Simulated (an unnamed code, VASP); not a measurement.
**TiOs: VASP beside the unnamed code**

```
Ti Os
1.0
     2.70908    0.00000    0.00000
    -1.35454    2.34613    0.00000
     0.00000    0.00000   28.21020
Ti Os
1 1
Direct
  0.66667 0.33333 0.30451
  0.00000 0.00000 0.22721
```

Alike in both runs: functional PBE; k mesh 6 × 6 × 1; occupations gaussian, width 0.1 eV; no spin polarisation.

The unnamed code relaxed the structure, and its values are those at the end. VASP's run is a single point on that final structure, the one shown.

|  | VASP | unnamed code |
| --- | --- | --- |
| version | VASP 6.6.1 | unnamed code |
| potentials or method | VASP PAW PBE potentials, release 64 (Ti_sv, Os) | scalar-relativistic, plane waves, PAW |
| plane-wave cutoff (eV) | 520 | 420 |
| valence electrons in the cell | 20 | 28 |

```csv
,VASP,unnamed code,unnamed code less VASP
gap on the k mesh at the Fermi level (eV),none,none,-
rms of the force components (eV/Å),0.017,0.000,-0.0162
```

A gap of «none» marks a metal or a gap that the smearing closes. VASP's potentials hold 20 valence electrons a cell and the unnamed code's 28, so a difference there can come from the potentials and not from the codes. The unnamed code's warnings: slab cell height set.

The k mesh is coarse, so the values compare programs but aren't converged. Neither program's run includes spin-orbit coupling.

Time and hardware:

|  | VASP | unnamed code |
| --- | --- | --- |
| wall time | not given | 23 s |
| run on | 1 core | 1 thread |
| processor | Intel Xeon 8481C | Intel Xeon Platinum 8259CL (Skylake/Cascade Lake) |
| launch command | `mpirun -np 1 vasp_std > vasp.out` | `dft run input.yaml --threads 1 --pin off --max-ram 2560MiB --backend cpu --events-out ev --progress --plain --runs-dir out` |

Each time is that of a single run on a host shared with other jobs, which can slow it. The unnamed code's time covers its whole relaxation, of 6 steps. The unnamed code was a development build.
